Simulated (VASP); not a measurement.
## MoH3: single point with PBE

MoH3:

```
H Mo
1.0
     5.75816    0.00000    0.00000
    -2.87908    4.98672    0.00000
     0.00000    0.00000    4.50710
H Mo
6 2
Direct
  0.84827 0.15173 0.00000
  0.84827 0.69655 0.00000
  0.30345 0.15173 0.00000
  0.15173 0.84827 0.00000
  0.15173 0.30345 0.00000
  0.69655 0.84827 0.00000
  0.00000 0.00000 0.28099
  0.00000 0.00000 0.71901
```

The cell was generated, and may not be a known phase.

- Program: VASP 6.6.1
- Task: single point
- Functional: PBE
- Potentials or basis: VASP PAW PBE potentials, release 64 (H, Mo_sv)
- Cutoff: 500 eV
- k mesh: 3 × 3 × 2
- Occupations: gaussian, width 0.15 eV
- Spin: no spin polarisation

| Item | Value |
| --- | --- |
| Pressure | 0.8 GPa |
| Largest force | 0.769 eV/Å |
| Band gap on the k mesh | zero (bands 17 and 18 overlap by 2.00 eV) |

Forces on the atoms (eV/Å):
```
H   -0.024  0.014  0.000
H    0.000 -0.027  0.000
H    0.024  0.014  0.000
H    0.024 -0.014  0.000
H    0.000  0.027  0.000
H   -0.024 -0.014  0.000
Mo   0.000  0.000 -0.769
Mo   0.000  0.000  0.769
```

Stress tensor (GPa, compression positive):
```
0.31 0.00 0.00
0.00 0.31 0.00
0.00 0.00 1.68
```

Levels at points of the mesh, in eV from the Fermi level:
| k point | band 13 | band 14 | band 15 | band 16 | band 17 | band 18 | band 19 | band 20 | band 21 | band 22 |
| --- | --- | --- | --- | --- | --- | --- | --- | --- | --- | --- |
| (0.00, 0.00, 0.00) | -3.18 | -3.18 | -0.99 | -0.99 | 1.21 | 1.21 | 2.27 | 2.56 | 2.86 | 3.41 |
| (0.00, 0.00, 0.50) | -2.45 | -2.44 | -2.44 | -1.91 | -0.77 | -0.77 | 0.88 | 1.28 | 3.15 | 4.78 |

It took 22 s on 1 thread of Intel Xeon 8481C, with other jobs on the host, peak memory 0.24 GiB.

Caveat: the k points lie up to 0.70 Å⁻¹ apart, too coarse for converged energies and pressures of a metal.
